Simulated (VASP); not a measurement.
Set up this calculation in VASP 6.6.1, as the native input.

* Task: single point
* Functional: PBE
* Potentials or basis: VASP PAW PBE potentials, release 64 (Si, O)
* Cutoff: 600 eV
* k mesh: 6 × 6 × 8
* Occupations: gaussian, width 0.1 eV
* Spin: no spin polarisation
* Dipole correction: no
* Further INCAR settings: ALGO = Normal; EDIFF = 1e-06; NBANDS = 25

The structure of SiO2 lies in POSCAR:

```
SiO2
1.0
    4.2324966839      0.0000000000      0.0000000000
    0.0000000000      4.2324966839      0.0000000000
    0.0000000000      0.0000000000      2.6916670392
Si O
2 4
Direct
    0.0000000000      0.0000000000      0.0000000000
    0.5000000000      0.5000000000      0.5000000000
    0.3069928202      0.3069928202      0.0000000000
    0.6930071798      0.6930071798      0.0000000000
    0.1930071798      0.8069928202      0.5000000000
    0.8069928202      0.1930071798      0.5000000000
```

These files were run (other wordings do the same):

INCAR

```
SYSTEM = SiO2
PREC     = Accurate       ! precision mode
ENCUT    = 600            ! plane-wave cutoff, eV
EDIFF    = 1E-6           ! SCF threshold, eV
ISMEAR   = 0              ! smearing method
SIGMA    = 0.1            ! smearing width, eV
LREAL    = .False.        ! projectors in reciprocal space
LASPH    = .True.         ! aspherical terms in the spheres
NELM     = 120            ! most SCF steps
ALGO     = Normal         ! electronic algorithm
ISIF     = 2              ! what is computed and relaxed
LWAVE    = .False.        ! write WAVECAR
LCHARG   = .False.        ! write CHGCAR
GGA      = PE             ! functional
NBANDS   = 25             ! bands
GGA_COMPAT= .False.
```

KPOINTS

```
regular mesh
0
Gamma
  6 6 8
  0 0 0
```

Potentials or basis: VASP PAW PBE potentials, release 64 (Si, O).

Run with:

```sh
$ cat potpaw_PBE.64/Si/POTCAR potpaw_PBE.64/O/POTCAR > POTCAR
$ mpirun -np 1 vasp_std > vasp.out
```

It gave:

```json
{
  "Pressure": "0.1 GPa",
  "Largest force": "0.037 eV/Å",
  "Band gap on the k mesh": "5.04 eV"
}
```

Run time: 75 s on 1 thread of Intel Xeon 8481C, with other jobs on the host, peak memory 0.2 GiB.
